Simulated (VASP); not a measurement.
# Ge (R-3m) in VASP: relaxation of cell and atoms with PBE

Aim: the relaxation of cell and atoms of Ge with PBE.

Everything below comes from runs of VASP 6.6.1. Logs are shortened: lines on timing, memory, paths and dates and some standing lists are left out, and cuts for length are marked.

### Step 1. The cell of the first run

Symmetry: R-3m, No. 166, trigonal system. The conventional cell has a = 3.198 Å, b = 3.198 Å, c = 6.641 Å, α = 90.00°, β = 90.00°, γ = 120.00°. Within 3.8 Å of Ge (site symmetry -3m) lie 12 Ge at 2.88 to 3.20 Å.

The cell was generated, and may not be a known phase.

### Step 2. Relaxation of cell and atoms, PBE

The input, INCAR:

```
PREC     = Accurate       # precision mode
ENCUT    = 600            # plane-wave cutoff, eV
EDIFF    = 1E-6           # SCF threshold, eV
ISMEAR   = 0              # smearing method
SIGMA    = 0.1            # smearing width, eV
LREAL    = False          # projectors in reciprocal space
LASPH    = True           # aspherical terms in the spheres
NELM     = 60             # most SCF steps
ALGO     = Normal         # electronic algorithm
ISIF     = 3              # what is computed and relaxed
LWAVE    = False          # write WAVECAR
LCHARG   = False          # write CHGCAR
GGA      = PE             # functional
IBRION   = 2              # ionic algorithm
NSW      = 100            # ionic steps
EDIFFG   = -0.01          # ionic threshold
```

The input, KPOINTS:

```
regular mesh
0
Gamma
  24 24 24
```

The input, POSCAR:

```
Ge
1.0
    1.5992466468      0.9233254820      2.2135971131
   -1.5992466468      0.9233254820      2.2135971131
    0.0000000000     -1.8466509641      2.2135971131
Ge
1
Direct
    0.5000000000      0.5000000000      0.5000000000
```

Potentials or basis: VASP PAW PBE potentials, release 64 (Ge_d).

The run is started by

```
> cat potpaw_PBE.64/Ge_d/POTCAR > POTCAR
> mpirun -np 1 vasp_std > vasp.out
```

OUTCAR:

```text
PREC = Accurate
   ENCUT = 600
   EDIFF = 1E-6
   ISMEAR = 0
   LREAL = False
   LASPH = True
   NELM = 60
   ISIF = 3
   GGA = PE
   IBRION = 2
   NSW = 100
   EDIFFG = -0.01

 ion  position               nearest neighbor table
   1  0.500  0.500  0.500-

  LATTYP: Found a trigonal (rhomboedric) cell.
 ALAT       =     2.8827299496
 COS(alpha) =     0.3844646875

  Lattice vectors:

 A1 = (   1.5992466468,   0.9233254820,   2.2135971131)
 A2 = (  -1.5992466468,   0.9233254820,   2.2135971131)
 A3 = (   0.0000000000,  -1.8466509641,   2.2135971131)

Analysis of symmetry for initial positions (statically):
=====================================================================
 Subroutine PRICEL returns:
 Original cell was already a primitive cell.

 Routine SETGRP: Setting up the symmetry group for a
 trigonal (rhombohedral) supercell.

 Subroutine GETGRP returns: Found 12 space group operations
 (whereof 12 operations were pure point group operations)
 out of a pool of 12 trial point group operations.

The static configuration has the point symmetry D_3d.

Analysis of symmetry for dynamics (positions and initial velocities):
=====================================================================
 Subroutine PRICEL returns:
 Original cell was already a primitive cell.

 Routine SETGRP: Setting up the symmetry group for a
 trigonal (rhombohedral) supercell.

 Subroutine GETGRP returns: Found 12 space group operations
 (whereof 12 operations were pure point group operations)
 out of a pool of 12 trial point group operations.

The dynamic configuration has the point symmetry D_3d.

 Subroutine INISYM returns: Found 12 space group operations
 (whereof 12 operations are pure point group operations),
 and found     1 'primitive' translations

----------------------------------------------------------------------------------------

                                     Primitive cell

  volume of cell :      19.6119

  direct lattice vectors                    reciprocal lattice vectors
     1.599246647  0.923325482  2.213597113     0.312647209  0.180506950  0.150584463
    -1.599246647  0.923325482  2.213597113    -0.312647209  0.180506950  0.150584463
     0.000000000 -1.846650964  2.213597113     0.000000000 -0.361013900  0.150584463

  length of vectors
     2.882729950  2.882729950  2.882729950     0.391160730  0.391160730  0.391160730

  position of ions in fractional coordinates (direct lattice)
     0.500000000  0.500000000  0.500000000

  ion indices of the primitive-cell ions
   primitive index   ion index
                 1           1

----------------------------------------------------------------------------------------

 KPOINTS: regular mesh

Automatic generation of k-mesh.
 Grid dimensions read from file:
 generate k-points for:   24   24   24

 Generating k-lattice:

  Cartesian coordinates                     Fractional coordinates (reciprocal lattice)
     0.013026967  0.007521123  0.006274353     0.041666667  0.000000000 -0.000000000
    -0.013026967  0.007521123  0.006274353     0.000000000  0.041666667 -0.000000000
     0.000000000 -0.015042246  0.006274353    -0.000000000 -0.000000000  0.041666667

  Length of vectors
     0.016298364  0.016298364  0.016298364

  Shift w.r.t. Gamma in fractional coordinates (k-lattice)
     0.000000000  0.000000000  0.000000000

 Subroutine IBZKPT returns following result:
 ===========================================

 Found   1313 irreducible k-points:

 Following reciprocal coordinates:
            Coordinates               Weight
  0.000000  0.000000  0.000000      1.000000
  0.041667  0.000000  0.000000      6.000000
  0.083333  0.000000  0.000000      6.000000
  0.125000 -0.000000  0.000000      6.000000
  0.166667  0.000000  0.000000      6.000000
  0.208333  0.000000  0.000000      6.000000
[... 16 lines left out ...]
  0.416667  0.041667  0.000000     12.000000
  0.458333  0.041667  0.000000     12.000000
 [... further k-points ...]
   k-points           NKPTS =   1313   k-points in BZ     NKDIM =   1313   number of bands    NBANDS=     11
   number of dos      NEDOS =    301   number of ions     NIONS =      1
   total plane-waves  NPLWV =  13824
   dimension x,y,z NGX =    24 NGY =   24 NGZ =   24
   dimension x,y,z NGXF=    48 NGYF=   48 NGZF=   48
   ions per type =               1
   NGX,Y,Z   is equivalent  to a cutoff of  13.84, 13.84, 13.84 a.u.
   NGXF,Y,Z  is equivalent  to a cutoff of  27.68, 27.68, 27.68 a.u.
 SYSTEM =  unknown system
   PREC   = accura    normal or accurate (medium, high low for compatibility)
   ISTART =      0    job   : 0-new  1-cont  2-samecut
   ICHARG =      2    charge: 1-file 2-atom 10-const
   ISPIN  =      1    spin polarized calculation?
   LNONCOLLINEAR =      F non collinear calculations
   LSORBIT =      F    spin-orbit coupling
   LASPH  =      T    aspherical Exc in radial PAW
   ENCUT  =  600.0 eV  44.10 Ry    6.64 a.u.   5.76  5.76  5.76*2*pi/ulx,y,z
   NELM   =     60;   NELMIN=  2; NELMDL= -5     # of ELM steps
   EDIFF  = 0.1E-05   stopping-criterion for ELM
   LREAL  =      F    real-space projection
   EDIFFG = -.1E-01   stopping-criterion for IOM
   NSW    =    100    number of steps for IOM
   IBRION =      2    ionic relax: 0-MD 1-quasi-New 2-CG
   NFREE  =      1    steps in history (QN), initial steepest desc. (CG)
   ISIF   =      3    stress and relaxation
   ISYM   =      2    0-nonsym 1-usesym 2-fastsym
   POTIM  = 0.5000    time-step for ionic-motion
   TEBEG  =    0.0;   TEEND  =   0.0 temperature during run
   PSTRESS=    0.0 pullay stress
   NELECT =      14.0000    total number of electrons
   NUPDOWN=      -1.0000    fix difference up-down
   EMIN   =  10.00;   EMAX   =-10.00  energy-range for DOS
   EFERMI =   0.00;   METHOD = LEGACY
   ISMEAR =     0;   SIGMA  =   0.10  broadening in eV -4-tet -1-fermi 0-gaus
   EFERMI_NEDOS =   21; number of points for ismear=-14 and -15
   IALGO  =     38    algorithm
   IMIX   =      4    mixing-type and parameters
     AMIX     =   0.40;   BMIX     =  1.00
     AMIX_MAG =   1.60;   BMIX_MAG =  1.00
  volume/ion in A,a.u.               =      19.61       132.35
  Fermi-wavevector in a.u.,A,eV,Ry     =   1.463112  2.764880 29.125934  2.140696
  Thomas-Fermi vector in A             =   2.579245
   LORBIT       =      0    0 simple, 1 ext, 2 COOP (PROOUT), +10 PAW based schemes
   GGA     = PE    functional components
   LHFCALC =     F    Hartree Fock is set to
   AEXX    =    0.0000 exact exchange contribution
   IVDW    =     0    specifies the selected vdW correction
   LEPSILON=     F    determine dielectric tensor
   LRPA    =     F    only Hartree local field effects (RPA)
 conjugate gradient relaxation of ions
 non-spin polarized calculation
 Gauss-broadening in eV      SIGMA  =   0.10
  energy-cutoff  :      600.00
  volume of cell :       19.61
 maximum number of plane-waves:       667
   NGX = 11   NGY = 11   NGZ = 11

--------------------------------------- Ionic step        1  -------------------------------------------

 number of electron      13.9999996 magnetization

 Free energy of the ion-electron system (eV)
  ---------------------------------------------------
  ext. energy  EPLUGINS =         0.00000000
  ---------------------------------------------------
  free energy    TOTEN  =        -4.16358832 eV

  energy without entropy =       -4.16117669  energy(sigma->0) =       -4.16238251

------------------------ aborting loop because EDIFF is reached ----------------------------------------

  FORCE on cell =-STRESS in cart. coord.  units (eV):
  Direction    XX          YY          ZZ          XY          YZ          ZX
  --------------------------------------------------------------------------------------
  -------------------------------------------------------------------------------------
  Total       -0.0510708     -0.0510708      0.2855380      0.0000000     -0.0000000      0.0000000
  in kB       -4.1721822     -4.1721822     23.3267594      0.0000000     -0.0000000      0.0000000
  external PRESSURE =       4.9941317 kB  Pullay stress =       0.0000000 kB
[... 86 lines left out ...]
  FREE ENERGIE OF THE ION-ELECTRON SYSTEM (eV)
  ---------------------------------------------------
  free  energy   TOTEN  =        -4.1732857798 eV

  energy  without entropy=       -4.1708028152  energy(sigma->0) =       -4.17204430

[... ionic steps 4 to 10 ...]

--------------------------------------- Ionic step       11  -------------------------------------------

 number of electron      14.0000013 magnetization

------------------------ aborting loop because EDIFF is reached ----------------------------------------

  FORCE on cell =-STRESS in cart. coord.  units (eV):
  Direction    XX          YY          ZZ          XY          YZ          ZX
  --------------------------------------------------------------------------------------
  -------------------------------------------------------------------------------------
  Total        0.0025602      0.0025602      0.0176724     -0.0000000     -0.0000000      0.0000000
  in kB        0.2097334      0.2097334      1.4477065     -0.0000000     -0.0000000      0.0000000
  external PRESSURE =       0.6223911 kB  Pullay stress =       0.0000000 kB
[... 55 lines left out ...]
  energy  without entropy=       -4.1862985307  energy(sigma->0) =       -4.18761578

--------------------------------------- Ionic step       13  -------------------------------------------

 number of electron      14.0000013 magnetization

 Free energy of the ion-electron system (eV)
  ---------------------------------------------------
  ext. energy  EPLUGINS =         0.00000000
  ---------------------------------------------------
  free energy    TOTEN  =        -4.18893267 eV

  energy without entropy =       -4.18629872  energy(sigma->0) =       -4.18761569

 E-fermi :   6.4647     XC(G=0): -11.1144

 val. band max:        6.4628350105   @ k =  -0.2500   0.4583   0.2500
 cond. band min:       6.4736317780   @ k =  -0.2500   0.2500   0.0000
 fundamental gap:      0.0107967675
 Fermi energy:         6.4646952664

 k-point     1 :       0.0000    0.0000    0.0000
  band No.  band energies     occupation
      1     -18.3053      2.00000
      2     -18.3053      2.00000
      3     -18.3021      2.00000
      4     -18.2603      2.00000
      5     -18.2603      2.00000
      6      -6.4611      2.00000
      7      14.9868      0.00000
      8      14.9868      0.00000
      9      15.1888      0.00000
     10      20.1597      0.00000
     11      20.1597      0.00000
[... 309 lines left out ...]
 k-point    24 :       0.4583    0.0417    0.0000
  band No.  band energies     occupation
      1     -18.3055      2.00000
      2     -18.3013      2.00000
      3     -18.2968      2.00000
      4     -18.2231      2.00000
      5     -18.2176      2.00000
      6      -1.9303      2.00000
      7       1.7941      2.00000
      8      12.8575      0.00000
      9      12.9277      0.00000
     10      18.1550      0.00000
     11      18.7750      0.00000

 [... further k-points ...]

------------------------ aborting loop because EDIFF is reached ----------------------------------------

  FORCE on cell =-STRESS in cart. coord.  units (eV):
  Direction    XX          YY          ZZ          XY          YZ          ZX
  --------------------------------------------------------------------------------------
  -------------------------------------------------------------------------------------
  Total       -0.0063866     -0.0063866     -0.0024135      0.0000000      0.0000000      0.0000000
  in kB       -0.5228359     -0.5228359     -0.1975826      0.0000000      0.0000000      0.0000000
  external PRESSURE =      -0.4144181 kB  Pullay stress =       0.0000000 kB
[... 16 lines left out ...]
  FREE ENERGIE OF THE ION-ELECTRON SYSTEM (eV)
  ---------------------------------------------------
  free  energy   TOTEN  =        -4.1889326664 eV

  energy  without entropy=       -4.1862987218  energy(sigma->0) =       -4.18761569

 reached required accuracy - stopping structural energy minimisation
```

Wall time 24 min (1 thread of Intel Xeon Platinum 8259CL at 2.50GHz (Skylake/Cascade Lake), shared host); peak memory 0.49 GiB.

What came out:

```yaml
Free_energy: -4.1889 eV
Relaxed_volume: 19.57 Å³/atom
Relaxed_cell: a = 3.016 Å, b = 3.016 Å, c = 3.016 Å, α = 60.38°, β = 60.38°, γ = 60.38°
Space_group_after_relaxing_to_0.1_Å: Fm-3m (No. 225)
Energy_gained_by_relaxing: 25.3 meV/atom
Ionic_steps: 13
Pressure_after_relaxing: 0.0 GPa
Band_gap_on_the_k_mesh: zero (bands 7 and 8 overlap by 10.81 eV)
```

Step by step:
| step | energy change (eV) | largest force (eV/Å) | pressure (GPa) | volume (Å³) |
| --- | --- | --- | --- | --- |
| 1 | 0.0000 | 0.0000 | 0.50 | 19.61 |
| 2 | -0.0041 | 0.0000 | 0.08 | 19.78 |
| 3 | -0.0097 | 0.0000 | -1.71 | 20.29 |
| 4 | -0.0122 | 0.0000 | -1.50 | 20.20 |
| 5 | -0.0201 | 0.0000 | -0.98 | 19.95 |
| 6 | -0.0250 | 0.0000 | 0.66 | 19.41 |
| 7 | -0.0253 | 0.0000 | 0.15 | 19.51 |
| 8 | -0.0253 | 0.0000 | 0.17 | 19.53 |
| 9 | -0.0244 | 0.0000 | -0.52 | 19.74 |
| 10 | -0.0253 | 0.0000 | 0.14 | 19.54 |
| 11 | -0.0253 | 0.0000 | 0.06 | 19.56 |
| 12 | -0.0253 | 0.0000 | -0.05 | 19.57 |
| 13 | -0.0253 | 0.0000 | -0.04 | 19.57 |

Final structure:
```xyz
1
Lattice="1.5168 0.8757 2.4557 -1.5168 0.8757 2.4557 0.0000 -1.7514 2.4557" Properties=species:S:1:pos:R:3 pbc="T T T"
Ge    0.0000    0.0000    3.6836
```

Levels at points of the mesh, in eV from the Fermi level:
```
           k point  band 5  band 6  band 7  band 8  band 9  band 10
(0.00, 0.00, 0.00)  -24.72  -12.93    8.52    8.52    8.72    13.70
(0.50, 0.00, 0.00)  -24.68   -7.90   -5.38    6.61    6.67    11.81
(0.50, 0.50, 0.00)  -24.67   -5.66   -4.15    2.45    2.62     6.25
(0.50, 0.50, 0.50)  -24.68   -7.77   -5.35    6.49    6.49    11.63
```
